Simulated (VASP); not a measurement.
# AlCo (Pm-3m) in VASP: single point with PBEsol

Aim: the single point of AlCo with PBEsol.

Everything below comes from runs of VASP 6.6.1. Logs are shortened: lines on timing, memory, paths and dates and some standing lists are left out, and cuts for length are marked.

**1. The cell of the first run**

Symmetry: Pm-3m, No. 221, cubic system. The conventional cell has a = 2.822 Å, b = 2.822 Å, c = 2.822 Å, α = 90.00°, β = 90.00°, γ = 90.00°. Within 3.2 Å of Co (site symmetry m-3m) lie 8 Al at 2.44 Å and 6 Co at 2.82 Å. Within 3.2 Å of Al (site symmetry m-3m) lie 8 Co at 2.44 Å and 6 Al at 2.82 Å.

**2. Single point, PBEsol**

INCAR

```
PREC = Accurate
ENCUT = 600
EDIFF = 1E-6
ISMEAR = 0
SIGMA = 0.1
LREAL = F
LASPH = T
NELM = 120
ALGO = Normal
ISIF = 2
LWAVE = F
LCHARG = F
GGA = PS
NBANDS = 13
GGA_COMPAT = F
```

KPOINTS

```
Automatic mesh
0
Gamma
  14 14 14
```

POSCAR

```
AlCo
1.0
    2.8224109884      0.0000000000      0.0000000000
    0.0000000000      2.8224109884      0.0000000000
    0.0000000000      0.0000000000      2.8224109884
Co Al
1 1
Direct
    0.0000000000      0.0000000000      0.0000000000
    0.5000000000      0.5000000000      0.5000000000
```

Potentials or basis: VASP PAW PBE potentials, release 64 (Co, Al).

Run with:

```bash
$ cat potpaw_PBE.64/Co/POTCAR potpaw_PBE.64/Al/POTCAR > POTCAR
$ mpirun -np 1 vasp_std > vasp.out
```

OUTCAR:

```text
PREC = Accurate
   ENCUT = 600
   EDIFF = 1E-6
   ISMEAR = 0
   LREAL = F
   LASPH = T
   NELM = 120
   ISIF = 2
   GGA = PS

 ion  position               nearest neighbor table
   1  0.000  0.000  0.000-   2 2.44   2 2.44   2 2.44   2 2.44   2 2.44   2 2.44   2 2.44   2 2.44

   2  0.500  0.500  0.500-   1 2.44   1 2.44   1 2.44   1 2.44   1 2.44   1 2.44   1 2.44   1 2.44

  LATTYP: Found a simple cubic cell.
 ALAT       =     2.8224109884

  Lattice vectors:

 A1 = (   2.8224109884,   0.0000000000,   0.0000000000)
 A2 = (   0.0000000000,   2.8224109884,   0.0000000000)
 A3 = (   0.0000000000,   0.0000000000,   2.8224109884)

Analysis of symmetry for initial positions (statically):
=====================================================================
 Subroutine PRICEL returns:
 Original cell was already a primitive cell.

 Routine SETGRP: Setting up the symmetry group for a
 simple cubic supercell.

 Subroutine GETGRP returns: Found 48 space group operations
 (whereof 48 operations were pure point group operations)
 out of a pool of 48 trial point group operations.

The static configuration has the point symmetry O_h .

Analysis of symmetry for dynamics (positions and initial velocities):
=====================================================================
 Subroutine PRICEL returns:
 Original cell was already a primitive cell.

 Routine SETGRP: Setting up the symmetry group for a
 simple cubic supercell.

 Subroutine GETGRP returns: Found 48 space group operations
 (whereof 48 operations were pure point group operations)
 out of a pool of 48 trial point group operations.

The dynamic configuration has the point symmetry O_h .

 Subroutine INISYM returns: Found 48 space group operations
 (whereof 48 operations are pure point group operations),
 and found     1 'primitive' translations

----------------------------------------------------------------------------------------

                                     Primitive cell

  volume of cell :      22.4833

  direct lattice vectors                    reciprocal lattice vectors
     2.822410988  0.000000000  0.000000000     0.354307011  0.000000000  0.000000000
     0.000000000  2.822410988  0.000000000     0.000000000  0.354307011  0.000000000
     0.000000000  0.000000000  2.822410988     0.000000000  0.000000000  0.354307011

  length of vectors
     2.822410988  2.822410988  2.822410988     0.354307011  0.354307011  0.354307011

  position of ions in fractional coordinates (direct lattice)
     0.000000000  0.000000000  0.000000000
     0.500000000  0.500000000  0.500000000

  ion indices of the primitive-cell ions
   primitive index   ion index
                 1           1
                 2           2

----------------------------------------------------------------------------------------

 KPOINTS: Automatic mesh

Automatic generation of k-mesh.
 Grid dimensions read from file:
 generate k-points for:   14   14   14

 Generating k-lattice:

  Cartesian coordinates                     Fractional coordinates (reciprocal lattice)
     0.025307644  0.000000000  0.000000000     0.071428571  0.000000000  0.000000000
     0.000000000  0.025307644  0.000000000     0.000000000  0.071428571  0.000000000
     0.000000000  0.000000000  0.025307644     0.000000000  0.000000000  0.071428571

  Length of vectors
     0.025307644  0.025307644  0.025307644

  Shift w.r.t. Gamma in fractional coordinates (k-lattice)
     0.000000000  0.000000000  0.000000000

 Subroutine IBZKPT returns following result:
 ===========================================

 Found    120 irreducible k-points:

 Following reciprocal coordinates:
            Coordinates               Weight
  0.000000  0.000000  0.000000      1.000000
  0.071429  0.000000  0.000000      6.000000
  0.142857  0.000000  0.000000      6.000000
  0.214286  0.000000  0.000000      6.000000
  0.285714  0.000000  0.000000      6.000000
  0.357143  0.000000  0.000000      6.000000
[... 16 lines left out ...]
  0.285714  0.214286  0.000000     24.000000
  0.357143  0.214286  0.000000     24.000000
 [... further k-points ...]
   k-points           NKPTS =    120   k-points in BZ     NKDIM =    120   number of bands    NBANDS=     13
   number of dos      NEDOS =    301   number of ions     NIONS =      2
   total plane-waves  NPLWV =  13824
   dimension x,y,z NGX =    24 NGY =   24 NGZ =   24
   dimension x,y,z NGXF=    48 NGYF=   48 NGZF=   48
   ions per type =               1   1
   NGX,Y,Z   is equivalent  to a cutoff of  14.14, 14.14, 14.14 a.u.
   NGXF,Y,Z  is equivalent  to a cutoff of  28.27, 28.27, 28.27 a.u.
 SYSTEM =  unknown system
   PREC   = accura    normal or accurate (medium, high low for compatibility)
   ISTART =      0    job   : 0-new  1-cont  2-samecut
   ICHARG =      2    charge: 1-file 2-atom 10-const
   ISPIN  =      1    spin polarized calculation?
   LNONCOLLINEAR =      F non collinear calculations
   LSORBIT =      F    spin-orbit coupling
   LASPH  =      T    aspherical Exc in radial PAW
   ENCUT  =  600.0 eV  44.10 Ry    6.64 a.u.   5.64  5.64  5.64*2*pi/ulx,y,z
   NELM   =    120;   NELMIN=  2; NELMDL= -5     # of ELM steps
   EDIFF  = 0.1E-05   stopping-criterion for ELM
   LREAL  =      F    real-space projection
   EDIFFG = 0.1E-04   stopping-criterion for IOM
   NSW    =      0    number of steps for IOM
   IBRION =     -1    ionic relax: 0-MD 1-quasi-New 2-CG
   NFREE  =      0    steps in history (QN), initial steepest desc. (CG)
   ISIF   =      2    stress and relaxation
   ISYM   =      2    0-nonsym 1-usesym 2-fastsym
   POTIM  = 0.5000    time-step for ionic-motion
   TEBEG  =    0.0;   TEEND  =   0.0 temperature during run
   PSTRESS=    0.0 pullay stress
   NELECT =      12.0000    total number of electrons
   NUPDOWN=      -1.0000    fix difference up-down
   EMIN   =  10.00;   EMAX   =-10.00  energy-range for DOS
   EFERMI =   0.00;   METHOD = LEGACY
   ISMEAR =     0;   SIGMA  =   0.10  broadening in eV -4-tet -1-fermi 0-gaus
   EFERMI_NEDOS =   21; number of points for ismear=-14 and -15
   IALGO  =     38    algorithm
   IMIX   =      4    mixing-type and parameters
     AMIX     =   0.40;   BMIX     =  1.00
     AMIX_MAG =   1.60;   BMIX_MAG =  1.00
  volume/ion in A,a.u.               =      11.24        75.86
  Fermi-wavevector in a.u.,A,eV,Ry     =   1.327950  2.509461 23.993203  1.763451
  Thomas-Fermi vector in A             =   2.457224
   LORBIT       =      0    0 simple, 1 ext, 2 COOP (PROOUT), +10 PAW based schemes
   GGA     = PS    functional components
   LHFCALC =     F    Hartree Fock is set to
   AEXX    =    0.0000 exact exchange contribution
   IVDW    =     0    specifies the selected vdW correction
   LEPSILON=     F    determine dielectric tensor
   LRPA    =     F    only Hartree local field effects (RPA)
 non-spin polarized calculation
 Gauss-broadening in eV      SIGMA  =   0.10
  energy-cutoff  :      600.00
  volume of cell :       22.48
 maximum number of plane-waves:       768
 NGX is ok and might be reduce to    24

 number of electron      11.9999996 magnetization

 Free energy of the ion-electron system (eV)
  ---------------------------------------------------
  ext. energy  EPLUGINS =         0.00000000
  ---------------------------------------------------
  free energy    TOTEN  =       -13.08405154 eV

  energy without entropy =      -13.08076732  energy(sigma->0) =      -13.08240943

 E-fermi :  10.8487     XC(G=0): -12.5277

 val. band max:       10.8404128213   @ k =   0.5000   0.3571   0.0714
 cond. band min:      10.9182691601   @ k =   0.5000   0.2857   0.0000
 fundamental gap:      0.0778563388
 Fermi energy:        10.8487444417

 k-point     1 :       0.0000    0.0000    0.0000
  band No.  band energies     occupation
      1      -0.4258      2.00000
      2       7.7248      2.00000
      3       7.7248      2.00000
      4       9.9893      2.00000
      5       9.9893      2.00000
      6       9.9893      2.00000
      7      16.9516      0.00000
      8      16.9516      0.00000
      9      16.9516      0.00000
     10      19.7151      0.00000
     11      19.7151      0.00000
     12      26.5501      0.00000
     13      32.7957      0.00000

 k-point     2 :       0.0714    0.0000    0.0000
  band No.  band energies     occupation
      1      -0.3269      2.00000
      2       7.7166      2.00000
      3       7.7527      2.00000
      4       9.9347      2.00000
      5       9.9347      2.00000
      6       9.9951      2.00000
      7      16.0119      0.00000
      8      17.0898      0.00000
      9      17.0898      0.00000
     10      19.6993      0.00000
     11      20.5874      0.00000
     12      26.8622      0.00000
     13      31.6956      0.00000

 k-point     3 :       0.1429    0.0000    0.0000
  band No.  band energies     occupation
      1      -0.0322      2.00000
      2       7.6644      2.00000
      3       7.8323      2.00000
      4       9.7886      2.00000
      5       9.7886      2.00000
      6      10.0114      2.00000
      7      14.4532      0.00000
      8      17.4877      0.00000
      9      17.4877      0.00000
     10      19.6527      0.00000
     11      21.9199      0.00000
     12      27.8390      0.00000
     13      29.9576      0.00000

 k-point     4 :       0.2143    0.0000    0.0000
  band No.  band energies     occupation
      1       0.4531      2.00000
      2       7.4782      2.00000
      3       7.9507      2.00000
      4       9.5927      2.00000
      5       9.5927      2.00000
      6      10.0349      2.00000
      7      13.0157      0.00000
      8      18.1055      0.00000
      9      18.1055      0.00000
     10      19.5788      0.00000
     11      23.0325      0.00000
     12      28.2182      0.00000
     13      28.2182      0.00000

 k-point     5 :       0.2857    0.0000    0.0000
  band No.  band energies     occupation
      1       1.1192      2.00000
      2       7.0161      2.00000
      3       8.0871      2.00000
      4       9.3926      2.00000
      5       9.3926      2.00000
      6      10.0612      2.00000
      7      11.9471      0.00000
      8      18.9001      0.00000
      9      18.9001      0.00000
     10      19.4864      0.00000
     11      23.9401      0.00000
     12      26.5696      0.00000
     13      26.5696      0.00000
[... 257 lines left out ...]
 k-point    22 :       0.2143    0.2143    0.0000
  band No.  band energies     occupation
      1       1.3012      2.00000
      2       7.7858      2.00000
      3       7.7958      2.00000
      4       9.1301      2.00000
      5       9.6015      2.00000
      6       9.7172      2.00000
      7      13.1411      0.00000
      8      14.6250      0.00000
      9      19.2068      0.00000
     10      20.8531      0.00000
     11      24.2006      0.00000
     12      26.2518      0.00000
     13      28.5881      0.00000

 k-point    23 :       0.2857    0.2143    0.0000
  band No.  band energies     occupation
      1       1.9401      2.00000
      2       7.3838      2.00000
      3       7.9941      2.00000
      4       8.9994      2.00000
      5       9.4537      2.00000
      6       9.7097      2.00000
      7      12.2905      0.00000
      8      14.8276      0.00000
      9      19.9708      0.00000
     10      20.3506      0.00000
     11      23.4246      0.00000
     12      27.1234      0.00000
     13      27.5049      0.00000

 k-point    24 :       0.3571    0.2143    0.0000
  band No.  band energies     occupation
      1       2.7318      2.00000
      2       6.6693      2.00000
      3       8.2082      2.00000
      4       8.9275      2.00000
      5       9.2987      2.00000
      6       9.7356      2.00000
      7      11.5296      0.00000
      8      15.4468      0.00000
      9      19.3792      0.00000
     10      20.8760      0.00000
     11      23.2459      0.00000
     12      25.6530      0.00000
     13      27.9444      0.00000

 [... further k-points ...]

------------------------ aborting loop because EDIFF is reached ----------------------------------------

  FORCE on cell =-STRESS in cart. coord.  units (eV):
  Direction    XX          YY          ZZ          XY          YZ          ZX
  --------------------------------------------------------------------------------------
  -------------------------------------------------------------------------------------
  Total        0.0131690      0.0131690      0.0131690      0.0000000     -0.0000000      0.0000000
  in kB        0.9384305      0.9384305      0.9384305      0.0000000     -0.0000000      0.0000000
  external PRESSURE =       0.9384305 kB  Pullay stress =       0.0000000 kB

 VOLUME and BASIS-vectors are now :
 -----------------------------------------------------------------------------
  energy-cutoff  :      600.00
  volume of cell :       22.48
      direct lattice vectors                 reciprocal lattice vectors
     2.822410988  0.000000000  0.000000000     0.354307011  0.000000000  0.000000000
     0.000000000  2.822410988  0.000000000     0.000000000  0.354307011  0.000000000
     0.000000000  0.000000000  2.822410988     0.000000000  0.000000000  0.354307011

 POSITION                                       TOTAL-FORCE (eV/Angst)
 -----------------------------------------------------------------------------------
      0.00000      0.00000      0.00000         0.000000      0.000000      0.000000
      1.41121      1.41121      1.41121         0.000000      0.000000      0.000000
 -----------------------------------------------------------------------------------
    total drift:                                0.000000      0.000000      0.000000

  FREE ENERGIE OF THE ION-ELECTRON SYSTEM (eV)
  ---------------------------------------------------
  free  energy   TOTEN  =       -13.0840515427 eV

  energy  without entropy=      -13.0807673217  energy(sigma->0) =      -13.08240943
```

Run time: 23 s. Hardware: 1 thread of Intel Xeon 8481C, shared host; peak memory 0.17 GiB.

Results:

```yaml
Free_energy: -13.0841 eV
Pressure: 0.1 GPa
Band_gap_on_the_k_mesh: zero (bands 6 and 7 overlap by 2.63 eV)
```

Caveat: the PAW data sets were made with another functional, which shifts forces and pressure a little; the run has no spin polarisation.

The gap in the log of VASP goes by the Fermi energy; the results here count the filled bands.